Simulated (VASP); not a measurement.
# SiC (F-43m) in VASP: a series of runs

SiC is run at these levels: r2SCAN; tasks: single point, relaxation of cell and atoms.

Program: VASP 6.6.1. These are calculated values, not measurements. Logs are shortened: lines on timing, memory, paths and dates and some standing lists are left out, and cuts for length are marked.

**What was measured.**

“Insight into the structural, elastic and electronic properties of a new orthorhombic 6O-SiC polytype”, 2020, pmc:7200658 quotes, for a bulk crystal of SiC: band gap 2.4 eV (indirect).

The runs below are set against these values where they give the same quantity.

## (1) The cell of the first run

It takes space group F-43m (No. 216, cubic). Conventional cell: a = 4.358 Å, b = 4.358 Å, c = 4.358 Å, α = 90.00°, β = 90.00°, γ = 90.00°. Si (site symmetry -43m) has 4 C at 1.89 Å within 2.5 Å. Within 2.5 Å of C (site symmetry -43m) lie 4 Si at 1.89 Å.

## (2) Single point, r2SCAN

File POSCAR:

```
SiC
1.0
    0.0000000000      2.1790000000      2.1790000000
    2.1790000000      0.0000000000      2.1790000000
    2.1790000000      2.1790000000      0.0000000000
Si C
1 1
Direct
    0.0000000000      0.0000000000      0.0000000000
    0.2500000000      0.2500000000      0.2500000000
```

File INCAR.step1:

```
ALGO = Normal ; EDIFF = 1E-5
ENCUT = 660 ; GGA = PE
GGA_COMPAT = F ; ISMEAR = 0
LASPH = T ; LCHARG = F
LREAL = F ; LWAVE = T
NBANDS = 11 ; NELM = 120
PREC = Accurate ; SIGMA = 0.1
```

File INCAR.step2:

```
ALGO = Normal ; EDIFF = 1E-6
ENCUT = 660 ; GGA_COMPAT = F
ISIF = 2 ; ISMEAR = 0
ISTART = 1 ; LASPH = T
LCHARG = F ; LMIXTAU = T
LREAL = F ; LWAVE = F
METAGGA = R2SCAN ; NBANDS = 11
NELM = 120 ; PREC = Accurate
SIGMA = 0.1
```

File KPOINTS:

```
k-points
0
Gamma
  8 8 8
```

Potentials or basis: VASP PAW PBE potentials, release 64 (Si, C).

Launch:

```bash
$ cat potpaw_PBE.64/Si/POTCAR potpaw_PBE.64/C/POTCAR > POTCAR
$ cp INCAR.step1 INCAR
$ mpirun -np 1 vasp_std > vasp.out
$ cp INCAR.step2 INCAR
$ mpirun -np 1 vasp_std > vasp.out
```

OUTCAR:

```text
EDIFF = 1E-6
   ENCUT = 660
   ISIF = 2
   ISMEAR = 0
   ISTART = 1
   LASPH = T
   LREAL = F
   METAGGA = R2SCAN
   NELM = 120
   PREC = Accurate

 ion  position               nearest neighbor table
   1  0.000  0.000  0.000-   2 1.89   2 1.89   2 1.89   2 1.89
   2  0.250  0.250  0.250-   1 1.89   1 1.89   1 1.89   1 1.89

  LATTYP: Found a face centered cubic cell.
 ALAT       =     4.3580000000

  Lattice vectors:

 A1 = (   0.0000000000,   2.1790000000,   2.1790000000)
 A2 = (   2.1790000000,   0.0000000000,   2.1790000000)
 A3 = (   2.1790000000,   2.1790000000,   0.0000000000)

Analysis of symmetry for initial positions (statically):
=====================================================================
 Subroutine PRICEL returns:
 Original cell was already a primitive cell.

 Routine SETGRP: Setting up the symmetry group for a
 face centered cubic supercell.

 Subroutine GETGRP returns: Found 24 space group operations
 (whereof 24 operations were pure point group operations)
 out of a pool of 48 trial point group operations.

The static configuration has the point symmetry T_d .

Analysis of symmetry for dynamics (positions and initial velocities):
=====================================================================
 Subroutine PRICEL returns:
 Original cell was already a primitive cell.

 Routine SETGRP: Setting up the symmetry group for a
 face centered cubic supercell.

 Subroutine GETGRP returns: Found 24 space group operations
 (whereof 24 operations were pure point group operations)
 out of a pool of 48 trial point group operations.

The dynamic configuration has the point symmetry T_d .

 Subroutine INISYM returns: Found 24 space group operations
 (whereof 24 operations are pure point group operations),
 and found     1 'primitive' translations

----------------------------------------------------------------------------------------

                                     Primitive cell

  volume of cell :      20.6920

  direct lattice vectors                    reciprocal lattice vectors
     0.000000000  2.179000000  2.179000000    -0.229463056  0.229463056  0.229463056
     2.179000000  0.000000000  2.179000000     0.229463056 -0.229463056  0.229463056
     2.179000000  2.179000000  0.000000000     0.229463056  0.229463056 -0.229463056

  length of vectors
     3.081571352  3.081571352  3.081571352     0.397441672  0.397441672  0.397441672

  position of ions in fractional coordinates (direct lattice)
     0.000000000  0.000000000  0.000000000
     0.250000000  0.250000000  0.250000000
[... 81 lines left out ...]
   IBRION =     -1    ionic relax: 0-MD 1-quasi-New 2-CG
   NFREE  =      0    steps in history (QN), initial steepest desc. (CG)
   ISIF   =      2    stress and relaxation
   ISYM   =      2    0-nonsym 1-usesym 2-fastsym
   POTIM  = 0.5000    time-step for ionic-motion
   TEBEG  =    0.0;   TEEND  =   0.0 temperature during run
   PSTRESS=    0.0 pullay stress
   NELECT =       8.0000    total number of electrons
   NUPDOWN=      -1.0000    fix difference up-down
   EMIN   =  10.00;   EMAX   =-10.00  energy-range for DOS
   EFERMI =   0.00;   METHOD = LEGACY
   ISMEAR =     0;   SIGMA  =   0.10  broadening in eV -4-tet -1-fermi 0-gaus
   EFERMI_NEDOS =   21; number of points for ismear=-14 and -15
   IALGO  =     38    algorithm
   IMIX   =      4    mixing-type and parameters
     AMIX     =   0.40;   BMIX     =  1.00
     AMIX_MAG =   1.60;   BMIX_MAG =  1.00
  volume/ion in A,a.u.               =      10.35        69.82
  Fermi-wavevector in a.u.,A,eV,Ry     =   1.192626  2.253736 19.352338  1.422357
  Thomas-Fermi vector in A             =   2.328660
   LORBIT       =      0    0 simple, 1 ext, 2 COOP (PROOUT), +10 PAW based schemes
   METAGGA = R2SCAN    functional components
   LHFCALC =     F    Hartree Fock is set to
   AEXX    =    0.0000 exact exchange contribution
   IVDW    =     0    specifies the selected vdW correction
   LEPSILON=     F    determine dielectric tensor
   LRPA    =     F    only Hartree local field effects (RPA)
 non-spin polarized calculation
 Gauss-broadening in eV      SIGMA  =   0.10
  energy-cutoff  :      660.00
  volume of cell :       20.69
 maximum number of plane-waves:       821
 NGX is ok and might be reduce to    28

 number of electron       8.0000000 magnetization

 Free energy of the ion-electron system (eV)
  ---------------------------------------------------
  ext. energy  EPLUGINS =         0.00000000
  ---------------------------------------------------
  free energy    TOTEN  =       -19.33056983 eV

  energy without entropy =      -19.33056983  energy(sigma->0) =      -19.33056983

 E-fermi :   8.4972     XC(G=0): -11.9338

 val. band max:        7.9809867372   @ k =   0.0000   0.0000   0.0000
 cond. band min:       9.7074429311   @ k =   0.5000   0.5000   0.0000
 fundamental gap:      1.7264561939
 Fermi energy:         8.4971692053

 k-point     1 :       0.0000    0.0000    0.0000
  band No.  band energies     occupation
      1      -8.1974      2.00000
      2       7.9810      2.00000
      3       7.9810      2.00000
      4       7.9810      2.00000
      5      14.8158      0.00000
      6      15.8317      0.00000
      7      15.8317      0.00000
      8      15.8317      0.00000
      9      23.1911      0.00000
     10      23.1911      0.00000
     11      25.7449      0.00000
[... 309 lines left out ...]
 k-point    24 :      -0.3750    0.2500    0.1250
  band No.  band energies     occupation
      1      -3.9128      2.00000
      2      -0.1021      2.00000
      3       4.1330      2.00000
      4       5.6368      2.00000
      5      13.7608      0.00000
      6      15.8427      0.00000
      7      18.8839      0.00000
      8      19.8361      0.00000
      9      22.3208      0.00000
     10      25.2371      0.00000
     11      28.5221      0.00000

 [... further k-points ...]
[... 5 lines left out ...]
  --------------------------------------------------------------------------------------
  -------------------------------------------------------------------------------------
  Total       -0.0834833     -0.0834833     -0.0834833      0.0000000      0.0000000      0.0000000
  in kB       -6.4641072     -6.4641072     -6.4641072      0.0000000      0.0000000      0.0000000
  external PRESSURE =      -6.4641072 kB  Pullay stress =       0.0000000 kB

 VOLUME and BASIS-vectors are now :
 -----------------------------------------------------------------------------
  energy-cutoff  :      660.00
  volume of cell :       20.69
      direct lattice vectors                 reciprocal lattice vectors
     0.000000000  2.179000000  2.179000000    -0.229463056  0.229463056  0.229463056
     2.179000000  0.000000000  2.179000000     0.229463056 -0.229463056  0.229463056
     2.179000000  2.179000000  0.000000000     0.229463056  0.229463056 -0.229463056

 POSITION                                       TOTAL-FORCE (eV/Angst)
 -----------------------------------------------------------------------------------
      0.00000      0.00000      0.00000         0.000000      0.000000      0.000000
      1.08950      1.08950      1.08950        -0.000000     -0.000000     -0.000000
 -----------------------------------------------------------------------------------
    total drift:                               -0.000000     -0.000000     -0.000000

  FREE ENERGIE OF THE ION-ELECTRON SYSTEM (eV)
  ---------------------------------------------------
  free  energy   TOTEN  =       -19.3305698337 eV

  energy  without entropy=      -19.3305698337  energy(sigma->0) =      -19.33056983
```

Wall time 50 s (1 thread of Intel Xeon 8481C, shared host); peak memory 0.16 GiB.

Results:

| Item | Value |
| --- | --- |
| Free energy | -19.3306 eV |
| Pressure | -0.6 GPa |
| Band gap on the k mesh | 1.73 eV (least direct gap 5.06 eV) |

Levels at points of the mesh, in eV from the valence-band top:
```tsv
k point	band 1	band 2	band 3	band 4	band 5	band 6	band 7	band 8	band 9
(0.00, 0.00, 0.00)	-16.18	0.00	0.00	0.00	6.83	7.85	7.85	7.85	15.21
(0.50, 0.00, 0.00)	-12.55	-8.82	-1.11	-1.11	5.99	7.75	7.75	10.95	17.41
(0.50, 0.50, 0.00)	-11.09	-8.05	-3.33	-3.33	1.73	4.82	15.13	15.13	15.99
```

Caveat: the PAW data sets were made with another functional, which shifts forces and pressure a little.

## (3) Single point, r2SCAN

File POSCAR:

```
SiC
1.0
    0.0000000000      2.1781773191      2.1781773191
    2.1781773191      0.0000000000      2.1781773191
    2.1781773191      2.1781773191      0.0000000000
Si C
1 1
Direct
    0.0000000000      0.0000000000      0.0000000000
    0.2500000000      0.2500000000      0.2500000000
```

Changes to INCAR.step1 since step 2:

```diff
@@ -6,2 +6,2 @@
 NBANDS = 11 ; NELM = 120
-PREC = Accurate ; SIGMA = 0.1
+PREC = Accurate ; SIGMA = 0.01
```

Changes to INCAR.step2 since step 2:

```diff
@@ -8,2 +8,2 @@
 NELM = 120 ; PREC = Accurate
-SIGMA = 0.1
+SIGMA = 0.01
```

File KPOINTS:

```
k-points
0
Gamma
  10 10 10
```

Potentials or basis: VASP PAW PBE potentials, release 64 (Si, C).

Launch:

```bash
$ cat potpaw_PBE.64/Si/POTCAR potpaw_PBE.64/C/POTCAR > POTCAR
$ cp INCAR.step1 INCAR
$ mpirun -np 1 vasp_std > vasp.out
$ cp INCAR.step2 INCAR
$ mpirun -np 1 vasp_std > vasp.out
```

Wall time 53 s (1 thread of Intel Xeon 8481C, shared host); peak memory 0.16 GiB.

Results (log left out):

- Free energy: -19.3315 eV
- Pressure: -0.4 GPa
- Band gap on the k mesh: 1.73 eV (least direct gap 5.06 eV)

Levels at points of the mesh, in eV from the valence-band top:
| k point | band 2 | band 3 | band 4 | band 5 | band 6 | band 7 |
| --- | --- | --- | --- | --- | --- | --- |
| (0.00, 0.00, 0.00) | 0.00 | 0.00 | 0.00 | 6.85 | 7.86 | 7.86 |
| (0.50, 0.00, 0.00) | -8.82 | -1.11 | -1.11 | 6.00 | 7.76 | 7.76 |
| (0.50, 0.50, 0.00) | -8.05 | -3.33 | -3.33 | 1.73 | 4.83 | 15.14 |

Caveat: the PAW data sets were made with another functional, which shifts forces and pressure a little. A k mesh can miss the band edges.

## (4) Relaxation of cell and atoms, r2SCAN

POSCAR is that of step 3.

File INCAR.step1:

```
SYSTEM = SiC
ALGO = Normal ; EDIFF = 1E-5
EDIFFG = -0.005 ; ENCUT = 660
GGA = PE ; GGA_COMPAT = .FALSE.
IBRION = 2 ; ISIF = 3
ISMEAR = 0 ; LASPH = .TRUE.
LCHARG = .FALSE. ; LREAL = .FALSE.
LWAVE = .TRUE. ; NELM = 120
NELMIN = 4 ; NSW = 100
PREC = Accurate ; SIGMA = 0.01
```

File INCAR.step2:

```
SYSTEM = SiC
ALGO = Normal ; EDIFF = 1E-7
EDIFFG = -0.001 ; ENCUT = 660
GGA_COMPAT = .FALSE. ; IBRION = 2
ISIF = 3 ; ISMEAR = 0
ISTART = 1 ; LASPH = .TRUE.
LCHARG = .FALSE. ; LMIXTAU = .TRUE.
LREAL = .FALSE. ; LWAVE = .FALSE.
METAGGA = R2SCAN ; NELM = 120
NELMIN = 4 ; NSW = 80
PREC = Accurate ; SIGMA = 0.01
```

File KPOINTS:

```
k-points
0
G
  10 10 10
  0 0 0
```

Potentials or basis: VASP PAW PBE potentials, release 64 (Si, C).

Launch:

```bash
$ cat potpaw_PBE.64/Si/POTCAR potpaw_PBE.64/C/POTCAR > POTCAR
$ cp INCAR.step1 INCAR
$ mpirun -np 1 vasp_std > vasp.out
$ cp INCAR.step2 INCAR
$ mpirun -np 1 vasp_std > vasp.out
```

OUTCAR:

```text
SYSTEM = SiC
   EDIFF = 1E-7
   EDIFFG = -0.001
   ENCUT = 660
   IBRION = 2
   ISIF = 3
   ISMEAR = 0
   ISTART = 1
   LASPH = .TRUE.
   LREAL = .FALSE.
   METAGGA = R2SCAN
   NELM = 120
   NELMIN = 4
   NSW = 80
   PREC = Accurate

 ion  position               nearest neighbor table
   1  0.000  0.000  0.000-   2 1.89   2 1.89   2 1.89   2 1.89
   2  0.250  0.250  0.250-   1 1.89   1 1.89   1 1.89   1 1.89

  LATTYP: Found a face centered cubic cell.
 ALAT       =     4.3563546382

  Lattice vectors:

 A1 = (   0.0000000000,   2.1781773191,   2.1781773191)
 A2 = (   2.1781773191,   0.0000000000,   2.1781773191)
 A3 = (   2.1781773191,   2.1781773191,   0.0000000000)

Analysis of symmetry for initial positions (statically):
=====================================================================
[... 253 lines left out ...]

  energy without entropy =      -19.33155726  energy(sigma->0) =      -19.33155726

 E-fermi :   8.0850     XC(G=0): -11.9473

 val. band max:        8.0129987631   @ k =   0.0000   0.0000   0.0000
 cond. band min:       9.7380619740   @ k =   0.5000   0.5000   0.0000
 fundamental gap:      1.7250632109
 Fermi energy:         8.0850293454

 k-point     1 :       0.0000    0.0000    0.0000
  band No.  band energies     occupation
      1      -8.1885      2.00000
      2       8.0130      2.00000
      3       8.0130      2.00000
      4       8.0130      2.00000
      5      14.8849      0.00000
      6      15.8863      0.00000
      7      15.8863      0.00000
      8      15.8863      0.00000
[... 243 lines left out ...]
 k-point    24 :       0.4000    0.3000    0.0000
  band No.  band energies     occupation
      1      -4.9466      2.00000
      2       2.1748      2.00000
      3       4.7365      2.00000
      4       5.2631      2.00000
      5      11.3150      0.00000
      6      14.1893      0.00000
      7      20.5461      0.00000
      8      20.8468      0.00000

 [... further k-points ...]
[... 5 lines left out ...]
  --------------------------------------------------------------------------------------
  -------------------------------------------------------------------------------------
  Total        0.0003058      0.0003058      0.0003058      0.0000000      0.0000000     -0.0000000
  in kB        0.0237490      0.0237490      0.0237490      0.0000000      0.0000000     -0.0000000
  external PRESSURE =       0.0237490 kB  Pullay stress =       0.0000000 kB
[... 17 lines left out ...]
  FREE ENERGIE OF THE ION-ELECTRON SYSTEM (eV)
  ---------------------------------------------------
  free  energy   TOTEN  =       -19.3315572628 eV

  energy  without entropy=      -19.3315572628  energy(sigma->0) =      -19.33155726

 reached required accuracy - stopping structural energy minimisation
```

OUTCAR.step1:

```text
SYSTEM = SiC
   EDIFF = 1E-5
   EDIFFG = -0.005
   ENCUT = 660
   GGA = PE
   IBRION = 2
   ISIF = 3
   ISMEAR = 0
   LASPH = .TRUE.
   LREAL = .FALSE.
[... 554 lines left out ...]
  -------------------------------------------------------------------------------------
  Total        0.0011707      0.0011707      0.0011707     -0.0000000      0.0000000     -0.0000000
  in kB        0.0894067      0.0894067      0.0894067     -0.0000000      0.0000000     -0.0000000
  external PRESSURE =       0.0894067 kB  Pullay stress =       0.0000000 kB
[... 17 lines left out ...]
  FREE ENERGIE OF THE ION-ELECTRON SYSTEM (eV)
  ---------------------------------------------------
  free  energy   TOTEN  =       -15.0636504289 eV

  energy  without entropy=      -15.0636504289  energy(sigma->0) =      -15.06365043

 reached required accuracy - stopping structural energy minimisation
```

OSZICAR.step1:

```text
N       E                     dE             d eps       ncg     rms          rms(c)
DAV:   1     0.881057645087E+01    0.88106E+01   -0.47933E+03   784   0.104E+03
DAV:   2    -0.164175651257E+02   -0.25228E+02   -0.24497E+02  1104   0.120E+02
DAV:   3    -0.169158425581E+02   -0.49828E+00   -0.49828E+00   848   0.203E+01
DAV:   4    -0.169176375651E+02   -0.17950E-02   -0.17950E-02  1224   0.135E+00
[... 16 lines left out ...]
DAV:   1    -0.150651102991E+02   -0.48770E-02   -0.68783E-02   800   0.230E+00    0.289E-01
DAV:   2    -0.150639338036E+02    0.11765E-02   -0.30643E-03   928   0.365E-01    0.142E-01
DAV:   3    -0.150636908124E+02    0.24299E-03   -0.39130E-04   944   0.141E-01    0.375E-02
DAV:   4    -0.150636502296E+02    0.40583E-04   -0.61010E-05   840   0.478E-02    0.176E-02
DAV:   5    -0.150636504289E+02   -0.19930E-06   -0.16209E-06   416   0.107E-02
   3 F= -.15063650E+02 E0= -.15063650E+02  d E =-.312619E-02
```

Wall time 76 s (1 thread of Intel Xeon 8481C, shared host); peak memory 0.16 GiB.

Results:

```
Free energy                           : -19.3316 eV
Relaxed volume                        : 10.32 Å³/atom
Relaxed cell                          : a = 3.079 Å, b = 3.079 Å, c = 3.079 Å, α = 60.00°, β = 60.00°, γ = 60.00°
Space group after relaxing (to 0.1 Å) : F-43m (No. 216)
Energy gained by relaxing             : 0.0 meV/atom
Ionic steps                           : 3
Pressure after relaxing               : 0.0 GPa
Band gap on the k mesh                : 1.73 eV (least direct gap 5.06 eV)
```

Final structure:
```cif
data_structure
_symmetry_space_group_name_H-M 'P 1'
_symmetry_Int_Tables_number 1
_cell_length_a 3.0786
_cell_length_b 3.0786
_cell_length_c 3.0786
_cell_angle_alpha 60.000
_cell_angle_beta 60.000
_cell_angle_gamma 60.000
_cell_volume 20.63
loop_
_atom_site_label
_atom_site_type_symbol
_atom_site_fract_x
_atom_site_fract_y
_atom_site_fract_z
_atom_site_occupancy
Si1 Si 0.00000 0.00000 0.00000 1
C1 C 0.25000 0.25000 0.25000 1
```

Caveat: the PAW data sets were made with another functional, which shifts forces and pressure a little.

## (5) Summary

```tsv
task	cell	k mesh	smearing	gap on the mesh (eV)	pressure (GPa)
single point	a = 3.082 Å, angles 60.0°, 2 atoms	8 × 8 × 8	gaussian 0.1 eV	1.73	-0.6
single point	a = 3.080 Å, angles 60.0°, 2 atoms	10 × 10 × 10	gaussian 0.01 eV	1.73	-0.4
relaxation of cell and atoms	relaxed from a = 3.080 Å, angles 60.0°, 2 atoms	10 × 10 × 10	gaussian 0.01 eV	1.73	0.0
```

Alike in all rows: level r2SCAN; potentials or basis VASP PAW PBE potentials, release 64 (Si, C); no spin polarisation; cutoff (eV) 660.

Caveats: the PAW data sets were made with another functional, which shifts forces and pressure a little.

Absolute energies hang on the potentials; compare differences alone.

## (6) How close it comes

Step 2. A measured gap of SiC is 2.4 eV (indirect; quoted in “Insight into the structural, elastic and electronic properties of a new orthorhombic 6O-SiC polytype”, 2020, pmc:7200658); the calculated 1.73 eV misses it by -0.67 eV. The value is that of r2SCAN on a finite k mesh, which can miss the band edges, without temperature or zero-point motion.
